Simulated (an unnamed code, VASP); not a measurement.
**One calculation of IrS, two programs**

Contents of INCAR:

```
SYSTEM = IrS
  PREC = Accurate
  ENCUT = 520
  EDIFF = 1E-7
  ISMEAR = 0
  SIGMA = 0.05
  LREAL = .False.
  LASPH = .True.
  NELM = 80
  ALGO = Normal
  ISIF = 2
  LWAVE = .False.
  LCHARG = .False.
  GGA = PE
  NBANDS = 14
```

KPOINTS

```
Automatic mesh
0
Gamma
  10 10 10
  0 0 0
```

The input POSCAR:

```
IrS
1.0
   -0.0460019298      2.6443185791      2.6410904494
    2.6002730788     -0.0260524673      2.6211409869
    2.6095550942      2.6336511320     -0.0353344826
Ir S
1 1
Direct
   -0.0038400917      0.0148344192     -0.0141578096
    0.2538400917      0.2351655808      0.2641578096
```

Input for the unnamed code:

```yaml
crystal:
  lattice:
    - [-0.0460019298, 2.6443185791, 2.6410904494]
    - [2.6002730788, -0.0260524673, 2.6211409869]
    - [2.6095550942, 2.633651132, -0.0353344826]
  atoms:
    - { symbol: Ir, position: [-0.0038400917, 0.0148344192, -0.0141578096] }
    - { symbol: S, position: [0.2538400917, 0.2351655808, 0.2641578096] }
basis:
  ecutwfc: 420
  ecutrho_ratio: 4
kpoints:
  mp_grid: { grid: [10, 10, 10] }
hamiltonian:
  xc: pbe
scf:
  occupations: { method: gaussian, width: 0.05 }
output:
  forces: true
  stress: true
  eigenvalues: true
```

Change from the starting cell: all atoms moved at random (sigma 0.1 Å), cell strained at random (1 %).

Alike in both runs: task single point; functional PBE; k mesh 10 × 10 × 10; occupations gaussian, width 0.05 eV; no spin polarisation.

|  | VASP | unnamed code |
| --- | --- | --- |
| version | VASP 6.6.1 | unnamed code |
| potentials or method | VASP PAW PBE potentials, release 64 (Ir, S), cutoff 520 eV | scalar-relativistic, plane waves, PAW |
| valence electrons in the cell | 15 | 23 |

|  | VASP | unnamed code | unnamed code less VASP |
| --- | --- | --- | --- |
| gap on the k mesh at the Fermi level (eV) | none | none | - |
| pressure (GPa) | 0.2 | -0.3 | -0.52 |
| traceless stress, the component that is largest in VASP (GPa) | -3.70 | -3.48 | +0.226 |
| rms of the force components (eV/Å) | 0.651 | 0.622 | -0.0284 |

Atom by atom the forces differ by 0.029 eV/Å (rms over components). A gap of «none» marks a metal or a gap that the smearing closes. VASP's potentials hold 15 valence electrons a cell and the unnamed code's 23, so a difference there can come from the potentials and not from the codes.

Neither program's run includes spin-orbit coupling.

How long it took:

- unnamed code: 11 s of wall time on 2 threads of an Arm Neoverse V2, started by `dft run input.yaml --threads 2 --pin off --max-ram 2662MiB --backend cpu --events-out ev --progress --plain --runs-dir out`.

Each time is that of a single run on a host shared with other jobs, which can slow it. A time includes anything else that the run computed. The unnamed code was a development build.
